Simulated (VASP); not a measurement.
Input of a VASP 6.6.1 run:

Contents of INCAR:

```
PREC = Accurate
ENCUT = 520
EDIFF = 1E-6
ISMEAR = 0
SIGMA = 0.1
LREAL = False
LASPH = True
NELM = 80
ALGO = Normal
ISIF = 2
LWAVE = False
LCHARG = False
GGA = PE
NBANDS = 32
```

File KPOINTS:

```
Automatic mesh
0
Gamma
  6 6 6
  0.5 0.5 0.5
```

POSCAR

```
VN2
1.0
   -2.1507500000      2.1507500000      2.4913500000
    2.1507500000     -2.1507500000      2.4913500000
    2.1507500000      2.1507500000     -2.4913500000
V N
2 4
Direct
    0.2500000000      0.2500000000      0.0000000000
    0.7500000000      0.7500000000      0.0000000000
    0.1151000000      0.6151000000      0.7302000000
    0.6151000000      0.8849000000      0.5000000000
    0.8849000000      0.3849000000      0.2698000000
    0.3849000000      0.1151000000      0.5000000000
```

Potentials or basis: VASP PAW PBE potentials, release 64 (V_sv, N).

Run with:

```bash
$ cat potpaw_PBE.64/V_sv/POTCAR potpaw_PBE.64/N/POTCAR > POTCAR
$ mpirun -np 1 vasp_std > vasp.out
```

Task: Estimate the largest force.

Result: 0.367 eV/Å.

Task: Estimate the band gap on the k mesh.

Result: Zero (band 23 reaches 11.54 eV, above the bottom of band 24 at 11.40 eV).

Task: Predict the pressure.

Result: -0.2 GPa.

Stress tensor (GPa, compression positive):
```
 0.63  0.00  0.00
 0.00  0.63  0.00
 0.00  0.00 -1.98
```

Caveat: the run has no spin polarisation. With open d or f shells a metallic result of PBE can be an artefact of self-interaction; +U or a hybrid may open a gap.

The PBE single point behind this (6 atoms in its input) took 24 s of wall time on one MPI rank of Intel Xeon 6975P-C (Granite Rapids). The host was shared with other jobs.
